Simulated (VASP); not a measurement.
# Si36BMo18 (a cell with a defect) in VASP: a series of runs

The runs below take Si36BMo18 (a cell with a defect) through single point, with PBE.

Program: VASP 6.6.1. These are calculated values, not measurements. Logs are shortened: lines on timing, memory, paths and dates and some standing lists are left out, and cuts for length are marked.

**1. The cell of the first run**

The cell holds a defect, 55 atoms: a = 9.651 Å, b = 9.651 Å, c = 9.093 Å, α = 110.72°, β = 110.72°, γ = 90.00°.

**2. Single point, PBE**

The input, INCAR:

```
ALGO = Normal ; EDIFF = 1E-6
ENCUT = 520 ; GGA = PE
ISIF = 2 ; ISMEAR = 1
LASPH = True ; LCHARG = False
LREAL = Auto ; LUSENCCL = False
LWAVE = False ; NBANDS = 232
NELM = 60 ; PREC = Accurate
SIGMA = 0.1
```

The input, KPOINTS:

```
k-points
0
Gamma
  2 2 2
```

The input, POSCAR:

```
Si36BMo18
1.0
    9.6508102900      0.0000000000      0.0000000000
    0.0000000000      9.6508102900      0.0000000000
   -3.2169367600     -3.2169367600      7.8733419800
Si Mo B
36 18 1
Direct
    0.2463166645      0.2202160582      0.1594527461
    0.1131048770      0.0871985549      0.3408331566
    0.2219028995      0.2220053779      0.6662663724
    0.1113646702      0.1114538855      0.8339664423
    0.2234727823      0.5567067702      0.1634590500
    0.1130374138      0.4735980192      0.3404859089
    0.2206183204      0.5561808175      0.6662896154
    0.1101128796      0.4445295662      0.8339487878
    0.2233962985      0.8856121962      0.1634689568
    0.1112392256      0.7784561542      0.3344655937
    0.2221295016      0.8884592508      0.6665902502
    0.1104797004      0.7796814365      0.8354623763
    0.5549777837      0.2221248000      0.1657531203
    0.4477246353      0.1099706124      0.3367888765
    0.5536793763      0.2228671539      0.6647639609
    0.4448717768      0.1112250774      0.8336353250
    0.5545564838      0.5562894989      0.1650269991
    0.4477328641      0.4486433576      0.3365701638
    0.5547922155      0.5544473740      0.6647343673
    0.4440484014      0.4464823939      0.8313862165
    0.5547100066      0.8872683000      0.1652255171
    0.4460786953      0.7786536712      0.3350099623
    0.5574360990      0.8887647547      0.6672198430
    0.4445866466      0.7759146806      0.8330090344
    0.8598587874      0.2202642026      0.1596366579
    0.7766490351      0.1098992175      0.3367590290
    0.8888453947      0.2232499880      0.6662559575
    0.7771743869      0.1127402298      0.8339111926
    0.8846888301      0.5567863116      0.1634241220
    0.7765558821      0.4486506695      0.3367708410
    0.8887166023      0.5548259856      0.6657862714
    0.7785032406      0.4446585267      0.8344217763
    0.8847381282      0.8856127698      0.1636543927
    0.7771010306      0.7787978829      0.3352075912
    0.8868917009      0.8892867330      0.6688398667
    0.7789135024      0.7785794372      0.8354862543
    0.0016345961      0.0044027574      0.0057748031
   -0.0010560133     -0.0005852756      0.5018052067
    0.0013555837      0.3336703742      0.0043148132
   -0.0002778173      0.3320439156      0.4959416230
   -0.0000833685      0.6666279031      0.0001098644
   -0.0015933955      0.6689436688      0.5012316257
    0.3342263449     -0.0012522214     -0.0008010575
    0.3345995268     -0.0008541711      0.5010084676
    0.3339404761      0.3343896612     -0.0016008450
    0.3289632572      0.3317313150      0.4944290506
    0.3327882121      0.6662257063     -0.0017588465
    0.3345464004      0.6683915287      0.5001931848
    0.6649653516     -0.0011846199      0.0000334039
    0.6671310436      0.0005939543      0.5019934368
    0.6644031350      0.3349481043     -0.0009998296
    0.6667456745      0.3334559399      0.5001040232
    0.6654738769      0.6661578609     -0.0010867050
    0.6671825565      0.6678927560      0.5013061810
    0.0833897094      0.2500996489      0.2501016728
```

Potentials or basis: VASP PAW PBE potentials, release 64 (Si, Mo_sv, B).

Command:

```
> cat potpaw_PBE.64/Si/POTCAR potpaw_PBE.64/Mo_sv/POTCAR potpaw_PBE.64/B/POTCAR > POTCAR
> mpirun -np 1 vasp_std > vasp.out
```

OUTCAR:

```text
EDIFF = 1E-6
   ENCUT = 520
   GGA = PE
   ISIF = 2
   ISMEAR = 1
   LASPH = True
   LREAL = Auto
   NELM = 60
   PREC = Accurate

 ion  position               nearest neighbor table
   1  0.246  0.220  0.159-  55 2.00  43 2.47  45 2.47  18 2.55  14 2.55   4 2.58  46 2.65  37 2.73
                            39 2.74  13 2.96   6 3.00   2 3.00
   2  0.113  0.087  0.341-  55 2.00  44 2.47  38 2.47  33 2.55   9 2.55   3 2.57  37 2.65  46 2.73
                            40 2.74  10 2.96  25 3.00   1 3.00
   3  0.222  0.222  0.666-   2 2.57  45 2.62   4 2.63  16 2.63  38 2.63  44 2.63  40 2.63  46 2.64
                             8 2.64  20 2.64
   4  0.111  0.111  0.834-   1 2.58  38 2.62   3 2.63  11 2.63  45 2.63  43 2.63  39 2.63  37 2.63
                            27 2.64  35 2.64
   5  0.223  0.557  0.163-   6 2.55  47 2.59   8 2.59  41 2.61  45 2.62  22 2.63  39 2.63  18 2.65
                            10 2.65  48 2.65
   6  0.113  0.474  0.340-  55 2.00  48 2.47  42 2.47  29 2.55   5 2.55   7 2.58  39 2.66  46 2.73
                            40 2.74  10 2.96  25 2.99   1 3.00
   7  0.221  0.556  0.666-   6 2.58  47 2.61  20 2.62  24 2.62  42 2.63  40 2.63   8 2.63  12 2.64
                            46 2.64  48 2.64
   8  0.110  0.445  0.834-   5 2.59  27 2.61  41 2.62  45 2.62  31 2.62  47 2.63   7 2.63   3 2.64
                            39 2.64  40 2.66
   9  0.223  0.886  0.163-   2 2.55  12 2.58  47 2.59  41 2.61  43 2.62  22 2.62  37 2.63  10 2.64
[... 78 lines left out ...]
                             7 2.64   5 2.65  44 3.19  54 3.21  46 3.23  42 3.25
  49  0.665  0.999  0.000-  25 2.47  21 2.61  33 2.61  24 2.62  16 2.62  23 2.62  13 2.62  36 2.62
                            28 2.64  26 2.65  43 3.19  53 3.21  37 3.23  51 3.25
  50  0.667  0.001  0.502-  14 2.59  26 2.59  23 2.61  28 2.61  35 2.61  34 2.62  22 2.62  15 2.63
                            27 2.63  21 2.65  38 3.20  44 3.21  54 3.21  52 3.22
  51  0.664  0.335  0.999-  25 2.47  17 2.61  29 2.61  16 2.62  32 2.62  20 2.62  13 2.63  28 2.63
                            15 2.63  30 2.66  45 3.19  53 3.20  39 3.24  49 3.25
  52  0.667  0.333  0.500-  26 2.61  14 2.61  19 2.62  30 2.62  27 2.62  15 2.62  18 2.62  31 2.62
                            32 2.63  13 2.63  50 3.22  54 3.22  40 3.23  46 3.24
  53  0.665  0.666  0.999-  29 2.59  33 2.59  20 2.61  24 2.61  17 2.61  21 2.62  36 2.62  32 2.62
                            19 2.63  34 2.65  51 3.20  49 3.21  47 3.21  41 3.22
  54  0.667  0.668  0.501-  30 2.59  18 2.59  35 2.61  23 2.61  34 2.61  22 2.62  19 2.62  31 2.63
                            36 2.63  17 2.65  42 3.20  48 3.21  50 3.21  52 3.22
  55  0.083  0.250  0.250-   1 2.00   2 2.00   6 2.00  25 2.00  46 2.49  37 2.49  39 2.51  40 2.51

  LATTYP: Found a base centered monoclinic cell.
 ALAT       =    13.6483068000
 B/A-ratio  =     1.0000000000
 C/A-ratio  =     0.6662535274
 COS(beta)  =    -0.5003100461

  Lattice vectors:

 A1 = (   9.6508102900,   0.0000000000,   0.0000000000)
 A2 = (   0.0000000000,   9.6508102900,   0.0000000000)
 A3 = (  -3.2169367600,  -3.2169367600,   7.8733419800)

Analysis of symmetry for initial positions (statically):
[... 230 lines left out ...]
   EFERMI_NEDOS =   21; number of points for ismear=-14 and -15
   IALGO  =     38    algorithm
   IMIX   =      4    mixing-type and parameters
     AMIX     =   0.40;   BMIX     =  1.00
     AMIX_MAG =   1.60;   BMIX_MAG =  1.00
  volume/ion in A,a.u.               =      13.33        89.97
  Fermi-wavevector in a.u.,A,eV,Ry     =   1.336504  2.525626 24.303308  1.786243
  Thomas-Fermi vector in A             =   2.465125
   LORBIT       =      0    0 simple, 1 ext, 2 COOP (PROOUT), +10 PAW based schemes
   GGA     = PE    functional components
   LHFCALC =     F    Hartree Fock is set to
   AEXX    =    0.0000 exact exchange contribution
   IVDW    =     0    specifies the selected vdW correction
   LEPSILON=     F    determine dielectric tensor
   LRPA    =     F    only Hartree local field effects (RPA)
 non-spin polarized calculation
 Methfessel and Paxton  Order N= 1 SIGMA  =   0.10
  energy-cutoff  :      520.00
  volume of cell :      733.31
 maximum number of plane-waves:     19778
 NGX is ok and might be reduce to    72

 number of electron     399.0000012 magnetization

 Free energy of the ion-electron system (eV)
  ---------------------------------------------------
  ext. energy  EPLUGINS =         0.00000000
  ---------------------------------------------------
  free energy    TOTEN  =      -423.06554253 eV

  energy without entropy =     -423.05608599  energy(sigma->0) =     -423.06239035

 E-fermi :  12.6221     XC(G=0): -12.4080

 val. band max:       12.6020402506   @ k =   0.0000   0.0000   0.5000
 cond. band min:      12.6442607460   @ k =   0.0000   0.0000   0.5000
 fundamental gap:      0.0422204954
 Fermi energy:        12.6220606182

 k-point     1 :       0.0000    0.0000    0.0000
  band No.  band energies     occupation
      1     -48.6711      2.00000
      2     -48.6708      2.00000
      3     -48.6607      2.00000
      4     -48.6606      2.00000
      5     -48.5149      2.00000
      6     -48.5146      2.00000
[... 1701 lines left out ...]
    210      13.7966     -0.00000
    211      13.8208     -0.00000
 [bands above 211 left out]

------------------------ aborting loop because EDIFF is reached ----------------------------------------

  FORCE on cell =-STRESS in cart. coord.  units (eV):
  Direction    XX          YY          ZZ          XY          YZ          ZX
  --------------------------------------------------------------------------------------
  -------------------------------------------------------------------------------------
  Total       13.2680605     13.2652238      5.6379847      0.9113925      1.3682813      1.3560398
  in kB       28.9888743     28.9826767     12.3182156      1.9912664      2.9895051      2.9627592
  external PRESSURE =      23.4299222 kB  Pullay stress =       0.0000000 kB

 VOLUME and BASIS-vectors are now :
 -----------------------------------------------------------------------------
  energy-cutoff  :      520.00
  volume of cell :      733.31
      direct lattice vectors                 reciprocal lattice vectors
     9.650810290  0.000000000  0.000000000     0.103618242 -0.000000000  0.042336956
     0.000000000  9.650810290  0.000000000    -0.000000000  0.103618242  0.042336956
    -3.216936760 -3.216936760  7.873341980     0.000000000  0.000000000  0.127010868

 POSITION                                       TOTAL-FORCE (eV/Angst)
 -----------------------------------------------------------------------------------
      1.86421      1.61231      1.25543        -0.012675     -0.002404      0.006250
     -0.00488     -0.25490      2.68350         0.006352      0.005980     -0.009008
     -0.00179     -0.00080      5.24574         0.000365      0.002314      0.001934
     -1.60806     -1.60720      6.56610        -0.002518     -0.000138     -0.001626
      1.63086      4.84683      1.28697        -0.003158     -0.004672      0.007015
     -0.00442      3.47528      2.68076         0.004002     -0.005637     -0.011340
[... 47 lines left out ...]
      4.82618      4.83304      3.94695         0.001423     -0.000785      0.000144
      0.00022      1.60910      1.96914        -0.007765      0.001424     -0.000071
 -----------------------------------------------------------------------------------
    total drift:                                0.000726     -0.001618      0.001695

  FREE ENERGIE OF THE ION-ELECTRON SYSTEM (eV)
  ---------------------------------------------------
  free  energy   TOTEN  =      -423.0655425258 eV

  energy  without entropy=     -423.0560859950  energy(sigma->0) =     -423.06239035
```

Wall time 5.3 min (1 × NVIDIA H100 80GB with 1 thread of AMD EPYC 7R13 (Zen 3), shared host); peak memory 2.2 GiB.

What came out:

```yaml
Free_energy: -423.0655 eV
Pressure: 2.3 GPa
Largest_force: 0.017 eV/Å
Band_gap_on_the_k_mesh: zero (an odd number of electrons rules out a gap without spin polarisation)
```

Forces in eV/Å, atoms in the order of the input:
```
Si  -0.013 -0.002  0.006
Si   0.006  0.006 -0.009
Si   0.000  0.002  0.002
Si  -0.003  0.000 -0.002
Si  -0.003 -0.005  0.007
Si   0.004 -0.006 -0.011
Si   0.001  0.000  0.003
Si  -0.002 -0.002 -0.006
Si  -0.005  0.003  0.004
Si  -0.002 -0.003 -0.002
Si   0.000  0.001  0.002
Si  -0.001 -0.001 -0.004
Si  -0.002  0.001  0.003
Si   0.002  0.004 -0.006
Si   0.002  0.003  0.004
Si   0.002  0.000 -0.003
Si   0.002 -0.002  0.005
Si   0.000 -0.001 -0.004
Si  -0.001  0.000  0.005
Si   0.001  0.000 -0.008
Si   0.000  0.002  0.005
Si   0.000  0.000 -0.005
Si   0.001  0.000  0.004
Si   0.002 -0.001 -0.005
Si  -0.001 -0.002  0.017
Si   0.006  0.004 -0.009
Si   0.001  0.003  0.008
Si   0.001 -0.002 -0.003
Si   0.002 -0.004  0.007
Si   0.005 -0.003 -0.007
Si   0.000  0.001  0.004
Si   0.001 -0.002 -0.003
Si   0.000  0.003  0.004
Si   0.000 -0.001 -0.006
Si  -0.002  0.002  0.007
Si   0.001  0.000 -0.004
Mo   0.002 -0.002 -0.005
Mo   0.000 -0.003 -0.001
Mo   0.000  0.000 -0.006
Mo  -0.001 -0.002  0.001
Mo  -0.001  0.002  0.001
Mo  -0.001  0.004  0.001
Mo   0.003 -0.002 -0.001
Mo  -0.001 -0.003  0.002
Mo   0.004  0.003  0.002
Mo   0.002 -0.002  0.007
Mo  -0.001  0.002  0.001
Mo   0.001  0.003  0.002
Mo  -0.001 -0.002 -0.002
Mo  -0.001 -0.002 -0.001
Mo   0.000  0.002 -0.002
Mo  -0.003 -0.001 -0.001
Mo   0.001  0.002  0.000
Mo   0.001 -0.001  0.000
B   -0.008  0.001  0.000
```

Levels at points of the mesh, in eV from the Fermi level:
| k point | band 198 | band 199 | band 200 | band 201 | band 202 | band 203 |
| --- | --- | --- | --- | --- | --- | --- |
| (0.00, 0.00, 0.00) | -1.00 | -0.09 | -0.04 | 0.05 | 0.05 | 0.43 |
| (0.50, 0.00, 0.00) | -0.92 | -0.39 | -0.31 | 0.31 | 0.38 | 0.52 |
| (0.00, 0.50, 0.00) | -0.92 | -0.39 | -0.31 | 0.31 | 0.38 | 0.52 |
| (0.50, 0.50, 0.00) | -1.14 | -0.74 | -0.63 | 0.09 | 0.31 | 0.41 |
| (0.00, 0.00, 0.50) | -0.02 | 0.02 | 0.28 | 0.36 | 0.39 | 0.40 |
| (0.50, 0.00, 0.50) | -0.95 | 0.05 | 0.07 | 0.16 | 0.18 | 0.22 |
| (0.00, 0.50, 0.50) | -0.95 | 0.05 | 0.07 | 0.16 | 0.18 | 0.22 |
| (0.50, 0.50, 0.50) | -1.35 | -0.41 | -0.32 | -0.22 | -0.22 | 0.58 |

Caveat: the k points lie up to 0.40 Å⁻¹ apart, too coarse for converged energies and pressures of a metal; an odd number of electrons without spin polarisation forces a metal; a magnetic or distorted state may lie lower.

[end of part 1 of 2]

The gap in the log of VASP goes by the Fermi energy; the results here count the filled bands.